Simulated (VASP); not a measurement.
Ca2Ti:

```
Ca Ti
1.0
     0.00000    3.98911    3.98911
     3.98911    0.00000    3.98911
     3.98911    3.98911    0.00000
Ca Ti
4 2
Direct
  0.62500 0.62500 0.62500
  0.12500 0.62500 0.62500
  0.62500 0.62500 0.12500
  0.62500 0.12500 0.62500
  0.00000 0.00000 0.00000
  0.25000 0.25000 0.25000
```

The cell was generated, and may not be a known phase.

| Quantity | Value |
| --- | --- |
| Program | VASP 6.6.1 |
| Task | relaxation of cell and atoms |
| Functional | PBE |
| Potentials or basis | VASP PAW PBE potentials, release 64 (Ca_sv, Ti_sv) |
| Cutoff | 600 eV |
| k mesh | 4 × 4 × 4 |
| Occupations | gaussian, width 0.1 eV |
| Spin | no spin polarisation |

At the start: pressure 17.7 GPa; volume 21.16 Å³/atom.

**Question.** How do energy, volume and symmetry change on relaxing?

**Answer.** Over 4 steps the energy falls by 435.9 meV/atom and the volume is 31.96 Å³/atom (+51.0 %); space group Fd-3m (No. 227, to 0.1 Å) before and after.

Step by step:
```csv
step,energy change (eV),largest force (eV/Å),pressure (GPa),volume (Å³)
1,0.0000,0.0000,17.66,126.96
2,-2.5118,0.0000,2.23,174.80
3,-2.5430,0.0000,-1.47,205.67
4,-2.6156,0.0000,-0.12,191.75
```

Final structure:
```cif
data_structure
_symmetry_space_group_name_H-M 'P 1'
_symmetry_Int_Tables_number 1
_cell_length_a 6.4727
_cell_length_b 6.4727
_cell_length_c 6.4727
_cell_angle_alpha 60.000
_cell_angle_beta 60.000
_cell_angle_gamma 60.000
_cell_volume 191.75
loop_
_atom_site_label
_atom_site_type_symbol
_atom_site_fract_x
_atom_site_fract_y
_atom_site_fract_z
_atom_site_occupancy
Ca1 Ca 0.62500 0.62500 0.62500 1
Ca2 Ca 0.12500 0.62500 0.62500 1
Ca3 Ca 0.62500 0.62500 0.12500 1
Ca4 Ca 0.62500 0.12500 0.62500 1
Ti1 Ti 0.00000 0.00000 0.00000 1
Ti2 Ti 0.25000 0.25000 0.25000 1
```

Caveat: the volume moved by over 15 % at a fixed basis, so the end points are rough.

Time and hardware: the PBE cell relaxation behind this (6 atoms in its input) took 5 min on one MPI rank of Intel Xeon Platinum 8488C (Sapphire Rapids). Command: `mpirun -np 1 vasp_std > vasp.out`. The host was shared with other jobs, which can slow a run.
